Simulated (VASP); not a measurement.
Crystal: CmIr2.

```xyz
6
Lattice="0.0000 3.7389 3.7389 3.7389 0.0000 3.7389 3.7389 3.7389 0.0000" Properties=species:S:1:pos:R:3 pbc="T T T"
Ir    4.6736    4.6736    4.6736
Ir    4.6736    2.8042    2.8042
Ir    2.8042    2.8042    4.6736
Ir    2.8042    4.6736    2.8042
Cm    0.0000    0.0000    0.0000
Cm    1.8694    1.8694    1.8694
```

Base run:

- Program: VASP 6.6.1
- Functional: PBE
- Potentials or basis: VASP PAW PBE potentials, release 64 (Ir, Cm)
- Cutoff: 400 eV
- k mesh: 6 × 6 × 6
- Occupations: fermi-dirac, width 0.1 eV
- Spin: collinear spin
- Starting moments: [1.0, -1.0, 1.0, -1.0, 7.0, -7.0] μB
- Hubbard terms: Cm f U = 4.85 eV, Ir d U = 1.65 eV

Its results: net moment 0.00 μB per cell; site moments Ir -0.00, +0.00 (each value once); Cm +6.93, -6.93 μB.

**Question.** The run is repeated on the same cell with these changes: moments at the start from [1.0, -1.0, 1.0, -1.0, 7.0, -7.0] to [1.0, 1.0, 1.0, 1.0, 7.0, 7.0]. What comes out?

**Answer.** Net moment 14.01 μB per cell; site moments Ir -0.12; Cm +7.00 μB.

Caveats: the magnetic or orbital state may not be the lowest; the U is typed as a test and isn't derived for this compound.

Of two timed runs behind this (inputs of 6 atoms), the shorter took 17 min of wall time and the longer 30 min, on one MPI rank of Intel Xeon 8259CL or Intel Xeon Platinum 8259CL (Skylake/Cascade Lake). Launch command: `mpirun -np 1 vasp_std > vasp.out`. The hosts were shared with other jobs, which can slow a run.
